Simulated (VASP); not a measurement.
# Cu2O (Pn-3m) in VASP: single point with HSE06

Aim: the single point of Cu2O with HSE06.

Everything below comes from runs of VASP 6.6.1. Logs are shortened: lines on timing, memory, paths and dates and some standing lists are left out, and cuts for length are marked.

## (1) The cell of the first run

Symmetry: Pn-3m, No. 224, cubic system. Conventional cell: a = 4.246 Å, b = 4.246 Å, c = 4.246 Å, α = 90.00°, β = 90.00°, γ = 90.00°. Within 2.4 Å of Cu (site symmetry -3m) lie 2 O at 1.84 Å. O (site symmetry -43m) has 4 Cu at 1.84 Å within 2.4 Å.

## (2) Single point, HSE06

Input file POSCAR:

```
Cu2O
1.0
    4.2460802982      0.0000000000      0.0000000000
    0.0000000000      4.2460802982      0.0000000000
    0.0000000000      0.0000000000      4.2460802982
Cu O
4 2
Direct
    0.2500000000      0.2500000000      0.7500000000
    0.7500000000      0.2500000000      0.2500000000
    0.2500000000      0.7500000000      0.2500000000
    0.7500000000      0.7500000000      0.7500000000
    0.5000000000      0.5000000000      0.5000000000
    0.0000000000      0.0000000000      0.0000000000
```

Input file INCAR.step1:

```
PREC = Accurate
ENCUT = 520
EDIFF = 1E-5
ISMEAR = 0
SIGMA = 0.01
LREAL = F
LASPH = T
NELM = 120
ALGO = Normal
ISIF = 2
LWAVE = T
LCHARG = F
GGA = PE
NBANDS = 37
GGA_COMPAT = F
KPAR = 4
```

Input file INCAR.step2:

```
PREC = Accurate
ENCUT = 520
EDIFF = 1E-6
ISMEAR = 0
SIGMA = 0.01
LREAL = F
LASPH = T
NELM = 120
ALGO = Normal
ISIF = 2
LWAVE = F
LCHARG = F
GGA = PE
LHFCALC = T
HFSCREEN = 0.2079
PRECFOCK = Normal
ISTART = 1
NBANDS = 37
GGA_COMPAT = F
KPAR = 4
```

Input file KPOINTS:

```
Automatic mesh
0
Gamma
  4 4 4
```

Potentials or basis: VASP PAW PBE potentials, release 64 (Cu, O).

Command:

```bash
$ cat potpaw_PBE.64/Cu/POTCAR potpaw_PBE.64/O/POTCAR > POTCAR
$ cp INCAR.step1 INCAR
$ mpirun -np 4 vasp_std > vasp.out
$ cp INCAR.step2 INCAR
$ mpirun -np 4 vasp_std > vasp.out
```

OUTCAR:

```text
PREC = Accurate
   ENCUT = 520
   EDIFF = 1E-6
   ISMEAR = 0
   LREAL = F
   LASPH = T
   NELM = 120
   ISIF = 2
   GGA = PE
   LHFCALC = T
   HFSCREEN = 0.2079
   PRECFOCK = Normal
   ISTART = 1

 ion  position               nearest neighbor table
   1  0.250  0.250  0.750-   5 1.84   6 1.84
   2  0.750  0.250  0.250-   5 1.84   6 1.84
   3  0.250  0.750  0.250-   5 1.84   6 1.84
   4  0.750  0.750  0.750-   5 1.84   6 1.84
   5  0.500  0.500  0.500-   1 1.84   2 1.84   3 1.84   4 1.84
   6  0.000  0.000  0.000-   1 1.84   2 1.84   3 1.84   4 1.84

  LATTYP: Found a simple cubic cell.
 ALAT       =     4.2460802982

  Lattice vectors:

 A1 = (   4.2460802982,   0.0000000000,   0.0000000000)
 A2 = (   0.0000000000,   4.2460802982,   0.0000000000)
 A3 = (   0.0000000000,   0.0000000000,   4.2460802982)

Analysis of symmetry for initial positions (statically):
=====================================================================
 Subroutine PRICEL returns:
 Original cell was already a primitive cell.

 Routine SETGRP: Setting up the symmetry group for a
 simple cubic supercell.

 Subroutine GETGRP returns: Found 48 space group operations
 (whereof 24 operations were pure point group operations)
 out of a pool of 48 trial point group operations.

The static configuration has the point symmetry T_d .
 The point group associated with its full space group is O_h .

Analysis of symmetry for dynamics (positions and initial velocities):
=====================================================================
 Subroutine PRICEL returns:
 Original cell was already a primitive cell.

 Routine SETGRP: Setting up the symmetry group for a
 simple cubic supercell.

 Subroutine GETGRP returns: Found 48 space group operations
 (whereof 24 operations were pure point group operations)
 out of a pool of 48 trial point group operations.

The dynamic configuration has the point symmetry T_d .
 The point group associated with its full space group is O_h .

 Subroutine INISYM returns: Found 48 space group operations
 (whereof 24 operations are pure point group operations),
 and found     1 'primitive' translations

----------------------------------------------------------------------------------------

                                     Primitive cell

  volume of cell :      76.5534

  direct lattice vectors                    reciprocal lattice vectors
     4.246080298  0.000000000  0.000000000     0.235511326  0.000000000  0.000000000
     0.000000000  4.246080298  0.000000000     0.000000000  0.235511326  0.000000000
     0.000000000  0.000000000  4.246080298     0.000000000  0.000000000  0.235511326

  length of vectors
     4.246080298  4.246080298  4.246080298     0.235511326  0.235511326  0.235511326

  position of ions in fractional coordinates (direct lattice)
     0.250000000  0.250000000  0.750000000
     0.750000000  0.250000000  0.250000000
     0.250000000  0.750000000  0.250000000
     0.750000000  0.750000000  0.750000000
     0.500000000  0.500000000  0.500000000
     0.000000000  0.000000000  0.000000000

  ion indices of the primitive-cell ions
   primitive index   ion index
                 1           1
                 2           2
                 3           3
                 4           4
                 5           5
                 6           6

----------------------------------------------------------------------------------------

 KPOINTS: Automatic mesh

Automatic generation of k-mesh.
 Grid dimensions read from file:
 generate k-points for:    4    4    4

 Generating k-lattice:

  Cartesian coordinates                     Fractional coordinates (reciprocal lattice)
     0.058877831  0.000000000  0.000000000     0.250000000  0.000000000  0.000000000
     0.000000000  0.058877831  0.000000000     0.000000000  0.250000000  0.000000000
     0.000000000  0.000000000  0.058877831     0.000000000  0.000000000  0.250000000

  Length of vectors
     0.058877831  0.058877831  0.058877831

  Shift w.r.t. Gamma in fractional coordinates (k-lattice)
     0.000000000  0.000000000  0.000000000

 Subroutine IBZKPT returns following result:
 ===========================================

 Found     10 irreducible k-points:

 Following reciprocal coordinates:
            Coordinates               Weight
  0.000000  0.000000  0.000000      1.000000
  0.250000  0.000000  0.000000      6.000000
  0.500000  0.000000  0.000000      3.000000
  0.250000  0.250000  0.000000     12.000000
  0.500000  0.250000  0.000000     12.000000
  0.500000  0.500000  0.000000      3.000000
  0.250000  0.250000  0.250000      8.000000
  0.500000  0.250000  0.250000     12.000000
  0.500000  0.500000  0.250000      6.000000
  0.500000  0.500000  0.500000      1.000000
   k-points           NKPTS =     10   k-points in BZ     NKDIM =     64   number of bands    NBANDS=     37
   number of dos      NEDOS =    301   number of ions     NIONS =      6
   total plane-waves  NPLWV =  32768
   dimension x,y,z NGX =    32 NGY =   32 NGZ =   32
   dimension x,y,z NGXF=    64 NGYF=   64 NGZF=   64
   ions per type =               4   2
   NGX,Y,Z   is equivalent  to a cutoff of  12.53, 12.53, 12.53 a.u.
   NGXF,Y,Z  is equivalent  to a cutoff of  25.06, 25.06, 25.06 a.u.
 SYSTEM =  unknown system
   PREC   = accura    normal or accurate (medium, high low for compatibility)
   ISTART =      1    job   : 0-new  1-cont  2-samecut
   ICHARG =      0    charge: 1-file 2-atom 10-const
   ISPIN  =      1    spin polarized calculation?
   LNONCOLLINEAR =      F non collinear calculations
   LSORBIT =      F    spin-orbit coupling
   LASPH  =      T    aspherical Exc in radial PAW
   ENCUT  =  520.0 eV  38.22 Ry    6.18 a.u.   7.89  7.89  7.89*2*pi/ulx,y,z
   NELM   =    120;   NELMIN=  2; NELMDL=  0     # of ELM steps
   EDIFF  = 0.1E-05   stopping-criterion for ELM
   LREAL  =      F    real-space projection
   EDIFFG = 0.1E-04   stopping-criterion for IOM
   NSW    =      0    number of steps for IOM
   IBRION =     -1    ionic relax: 0-MD 1-quasi-New 2-CG
   NFREE  =      0    steps in history (QN), initial steepest desc. (CG)
   ISIF   =      2    stress and relaxation
   ISYM   =      3    0-nonsym 1-usesym 2-fastsym
   POTIM  = 0.5000    time-step for ionic-motion
   TEBEG  =    0.0;   TEEND  =   0.0 temperature during run
   PSTRESS=    0.0 pullay stress
   NELECT =      56.0000    total number of electrons
   NUPDOWN=      -1.0000    fix difference up-down
   EMIN   =  10.00;   EMAX   =-10.00  energy-range for DOS
   EFERMI =   0.00;   METHOD = LEGACY
   ISMEAR =     0;   SIGMA  =   0.01  broadening in eV -4-tet -1-fermi 0-gaus
   EFERMI_NEDOS =   21; number of points for ismear=-14 and -15
   IALGO  =     38    algorithm
   IMIX   =      1    mixing-type and parameters
     AMIX     =   0.40;   BMIX     =  1.00
     AMIX_MAG =   1.60;   BMIX_MAG =  1.00
  volume/ion in A,a.u.               =      12.76        86.10
  Fermi-wavevector in a.u.,A,eV,Ry     =   1.475081  2.787500 29.604440  2.175865
  Thomas-Fermi vector in A             =   2.589774
   LORBIT       =      0    0 simple, 1 ext, 2 COOP (PROOUT), +10 PAW based schemes
   GGA     = PE    functional components
   LHFCALC =     T    Hartree Fock is set to
   PRECFOCK=normal    Normal, Fast or Accurate (Low or Medium for compatibility)
   ENCUT4O =  -1.0   cutoff for four orbital integrals eV
   NKREDX  =     1    reduce k-point grid by
   NKREDY  =     1    reduce k-point grid by
   NKREDZ  =     1    reduce k-point grid by
   AEXX    =    0.2500 exact exchange contribution
   HFSCREEN=    0.2079 screening length (either q_TF or 0.3 A-1)
   HFSCREENC=   0.2079 screening length for correlation (either q_TF or 0.3 A-1)
   ENCUTFOCK=  -1.0 apply spherical cutoff to Coloumb kernel
   IVDW    =     0    specifies the selected vdW correction
   LEPSILON=     F    determine dielectric tensor
   LRPA    =     F    only Hartree local field effects (RPA)
 non-spin polarized calculation
 Gauss-broadening in eV      SIGMA  =   0.01
  energy-cutoff  :      520.00
  volume of cell :       76.55
 maximum number of plane-waves:      2103
 NGX is ok and might be reduce to    32

 number of electron      56.0000121 magnetization

 Free energy of the ion-electron system (eV)
  ---------------------------------------------------
  ext. energy  EPLUGINS =         0.00000000
  ---------------------------------------------------
  free energy    TOTEN  =       -31.62676081 eV

  energy without entropy =      -31.62676081  energy(sigma->0) =      -31.62676081

 E-fermi :   3.9336     XC(G=0):  -9.0508

 val. band max:        3.8824987283   @ k =   0.0000   0.0000   0.0000
 cond. band min:       5.9290298659   @ k =   0.0000   0.0000   0.0000
 fundamental gap:      2.0465311376
 Fermi energy:         3.9335632802

 k-point     1 :       0.0000    0.0000    0.0000
  band No.  band energies     occupation
      1     -17.9484      2.00000
      2     -17.1491      2.00000
      3      -3.9039      2.00000
      4      -3.9039      2.00000
      5      -3.9039      2.00000
      6      -1.2153      2.00000
[... 29 lines left out ...]
     36      15.0437      0.00000
     37      15.0437      0.00000

 k-point     2 :       0.2500    0.0000    0.0000
  band No.  band energies     occupation
      1     -17.8298      2.00000
      2     -17.2643      2.00000
      3      -3.6924      2.00000
      4      -3.6492      2.00000
      5      -3.6492      2.00000
      6      -2.0905      2.00000
[... 29 lines left out ...]
     36      13.9945      0.00000
     37      13.9945      0.00000
[... 278 lines left out ...]
     36      15.3114      0.00000
     37      17.4543      0.00000

 k-point    10 :       0.5000    0.5000    0.5000
  band No.  band energies     occupation
      1     -17.7584      2.00000
      2     -17.2334      2.00000
      3      -3.7466      2.00000
      4      -3.7466      2.00000
      5      -3.7466      2.00000
      6      -2.0641      2.00000
[... 29 lines left out ...]
     36      13.9514      0.00000
     37      19.9151      0.00000

------------------------ aborting loop because EDIFF is reached ----------------------------------------

  FORCE on cell =-STRESS in cart. coord.  units (eV):
  Direction    XX          YY          ZZ          XY          YZ          ZX
  --------------------------------------------------------------------------------------
  -------------------------------------------------------------------------------------
  Total        1.8518756      1.8518756      1.8518756     -0.0000000     -0.0000000     -0.0000000
  in kB       38.7576803     38.7576803     38.7576803     -0.0000000     -0.0000000     -0.0000000
  external PRESSURE =      38.7576803 kB  Pullay stress =       0.0000000 kB

 VOLUME and BASIS-vectors are now :
 -----------------------------------------------------------------------------
  energy-cutoff  :      520.00
  volume of cell :       76.55
      direct lattice vectors                 reciprocal lattice vectors
     4.246080298  0.000000000  0.000000000     0.235511326  0.000000000  0.000000000
     0.000000000  4.246080298  0.000000000     0.000000000  0.235511326  0.000000000
     0.000000000  0.000000000  4.246080298     0.000000000  0.000000000  0.235511326

 POSITION                                       TOTAL-FORCE (eV/Angst)
 -----------------------------------------------------------------------------------
      1.06152      1.06152      3.18456        -0.000000     -0.000000      0.000000
      3.18456      1.06152      1.06152         0.000000      0.000000     -0.000000
      1.06152      3.18456      1.06152        -0.000000     -0.000000      0.000000
      3.18456      3.18456      3.18456        -0.000000     -0.000000      0.000000
      2.12304      2.12304      2.12304         0.000000     -0.000000     -0.000000
      0.00000      0.00000      0.00000         0.000000      0.000000     -0.000000
 -----------------------------------------------------------------------------------
    total drift:                                0.000003     -0.000007      0.000000

  FREE ENERGIE OF THE ION-ELECTRON SYSTEM (eV)
  ---------------------------------------------------
  free  energy   TOTEN  =       -31.6267608110 eV

  energy  without entropy=      -31.6267608110  energy(sigma->0) =      -31.62676081
```

Wall time 36 min (4 MPI ranks of AMD EPYC 7R43 (Zen 3), shared host); peak memory 0.29 GiB.

What came out:

- Free energy: -31.6268 eV
- Pressure: 3.9 GPa
- Band gap on the k mesh: 2.05 eV

Levels at points of the mesh, in eV from the valence-band top:
```tsv
k point	band 24	band 25	band 26	band 27	band 28	band 29	band 30	band 31	band 32	band 33
(0.00, 0.00, 0.00)	-2.29	-2.29	0.00	0.00	0.00	2.05	2.46	2.46	10.15	10.15
(0.50, 0.00, 0.00)	-2.43	-1.75	-1.75	-0.33	-0.33	3.85	3.85	5.64	5.64	9.31
(0.50, 0.50, 0.00)	-2.06	-1.78	-1.78	-0.71	-0.71	3.38	3.38	5.53	5.53	8.67
(0.50, 0.50, 0.50)	-2.35	-0.92	-0.78	-0.78	-0.78	3.82	3.82	3.82	6.84	6.84
```

Caveat: the cell stands under pressure; the PAW data sets were made with another functional, which shifts forces and pressure a little.
